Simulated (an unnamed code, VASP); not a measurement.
GaP in VASP and in the unnamed code

The input POSCAR:

```
GaP
1.0
    0.0000000000      2.7255000000      2.7255000000
    2.7255000000      0.0000000000      2.7255000000
    2.7255000000      2.7255000000      0.0000000000
Ga P
1 1
Direct
    0.0000000000      0.0000000000      0.0000000000
    0.2500000000      0.2500000000      0.2500000000
```

INCAR.step1

```
SYSTEM = GaP
  PREC = Accurate
  ENCUT = 550
  ISMEAR = 0
  SIGMA = 0.02
  LREAL = .False.
  LASPH = .True.
  NELM = 120
  NBANDS = 16
  GGA = PE
  ALGO = Normal
  EDIFF = 1E-5
  LWAVE = .True.
  LCHARG = .False.
  GGA_COMPAT = .False.
```

The input INCAR.step2:

```
SYSTEM = GaP
  PREC = Accurate
  ENCUT = 550
  EDIFF = 1E-6
  ISMEAR = 0
  SIGMA = 0.02
  LREAL = .False.
  LASPH = .True.
  NELM = 120
  ALGO = Normal
  ISIF = 2
  LWAVE = .False.
  LCHARG = .False.
  METAGGA = R2SCAN
  LMIXTAU = .True.
  NBANDS = 16
  ISTART = 1
  GGA_COMPAT = .False.
```

The input KPOINTS:

```
regular mesh
0
Gamma
  8 8 8
  0 0 0
```

Input for the unnamed code:

```yaml
crystal:
  lattice:
    - [0.0, 2.7255, 2.7255]
    - [2.7255, 0.0, 2.7255]
    - [2.7255, 2.7255, 0.0]
  atoms:
    - { symbol: Ga, position: [0.0, 0.0, 0.0] }
    - { symbol: P, position: [0.25, 0.25, 0.25] }
basis:
  ecutwfc: 500
kpoints:
  mp_grid: { grid: [8, 8, 8] }
  band_path:
    path:
      - [[0.0, 0.0, 0.0], [-0.5, -0.5, 0.0], [-0.375, -0.375, 0.25]]
      - [[-0.375, 0.0, 0.375], [0.0, 0.0, 0.0], [0.0, 0.0, 0.5], [-0.5, -0.25, 0.25], [-0.5, -0.5, 0.0]]
    npoints: 10
hamiltonian:
  xc: r2scan
scf:
  occupations: { method: gaussian, width: 0.02 }
  n_extra_bands: 7
output:
  forces: true
  stress: true
  eigenvalues: true
```

Alike in both runs: task single point; functional r2SCAN; k mesh 8 × 8 × 8; occupations gaussian, width 0.02 eV; no spin polarisation.

```csv
,VASP,unnamed code
version,VASP 6.6.1,unnamed code
potentials or method,"VASP PAW PBE potentials, release 64 (Ga_d, P)","scalar-relativistic, plane waves, PAW"
plane-wave cutoff (eV),550,500
valence electrons in the cell,18,18
```

The unnamed code gave:

- gap on the k mesh at the Fermi level (eV): 1.89
- least direct gap on the mesh (eV): 2.36
- pressure (GPa): 0.0

Task: Which values does VASP return?

Result: gap on the k mesh at the Fermi level (eV): 1.90; least direct gap on the mesh (eV): 2.34; pressure (GPa): 0.0.

VASP's potentials were made for PBE, not for r2SCAN.

Run times:

|  | VASP | unnamed code |
| --- | --- | --- |
| wall time | not given | 4 s |
| run on | 1 core | 2 threads |
| processor | Intel Xeon 8259CL | Intel Xeon Platinum 8259CL (Skylake/Cascade Lake) |
| launch command | `mpirun -np 1 vasp_std > vasp.out` | `dft run input.yaml --threads 2 --pin off --max-ram 5120MiB --backend cpu --events-out ev --progress --plain --runs-dir out` |

Each time is that of a single run on a host shared with other jobs, which can slow it. A run may also have computed things that aren't shown. The unnamed code was a development build.
